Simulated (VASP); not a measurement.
**Mg3CO3: single point with PBE**

Mg3CO3, a slab with vacuum:

```
O Mg C
1.0
     3.00859    0.00000    0.00000
    -1.50429    2.60552    0.00000
     0.00000    0.00000   23.07900
O Mg C
3 3 1
Cartesian
  0.0000 1.7370 4.0000
  0.0000 0.0000 6.4565
  1.5043 0.8685 8.9512
  1.5043 0.8685 5.2283
  0.0000 1.7370 7.5743
  0.0000 0.0000 10.0790
  4.0115 -2.3160 12.0490
```

- Program: VASP 6.6.1
- Task: single point
- Functional: PBE
- Potentials or basis: VASP PAW PBE potentials, release 64 (O, Mg, C)
- Cutoff: 520 eV
- k mesh: 9 × 9 × 1
- Occupations: gaussian, width 0.05 eV
- Spin: collinear spin
- Starting moments: [0.0, 0.0, 0.0, 0.0, 0.0, 0.0, 2.0] μB

The largest force is 2.694 eV/Å. The net moment is 0.99 μB per cell. The site moments are O -0.02, +0.00, +0.01; Mg +0.00, +0.04 (each value once); C +0.50 μB. The valence electrons inside the program's atomic spheres are O 4.82, 5.10, 5.07; Mg 0.39, 0.43 (each value once); C 2.04.

Forces on the atoms (eV/Å):
```
O    0.010 -0.006  1.429
O   -0.001  0.001  1.195
O   -0.044  0.025  0.044
Mg  -0.011  0.006 -2.694
Mg   0.001  0.000  0.223
Mg   0.518 -0.299 -0.928
C   -0.474  0.273  0.731
```

Levels at points of the mesh, in eV from the Fermi level:
Spin up:
| k point | band 12 | band 13 | band 14 | band 15 | band 16 | band 17 |
| --- | --- | --- | --- | --- | --- | --- |
| (0.00, 0.00, 0.00) | -0.73 | -0.09 | 0.85 | 2.14 | 2.32 | 2.36 |
Spin down:
| k point | band 10 | band 11 | band 12 | band 13 | band 14 | band 15 | band 16 | band 17 | band 18 | band 19 |
| --- | --- | --- | --- | --- | --- | --- | --- | --- | --- | --- |
| (0.00, 0.00, 0.00) | -2.57 | -1.08 | -0.57 | -0.19 | 0.79 | 2.54 | 3.18 | 3.18 | 4.50 | 6.19 |

Run time: 21 min on 1 thread of AMD EPYC 9R45 96-Core Processor (Zen 5), on a shared host, peak memory 0.48 GiB.
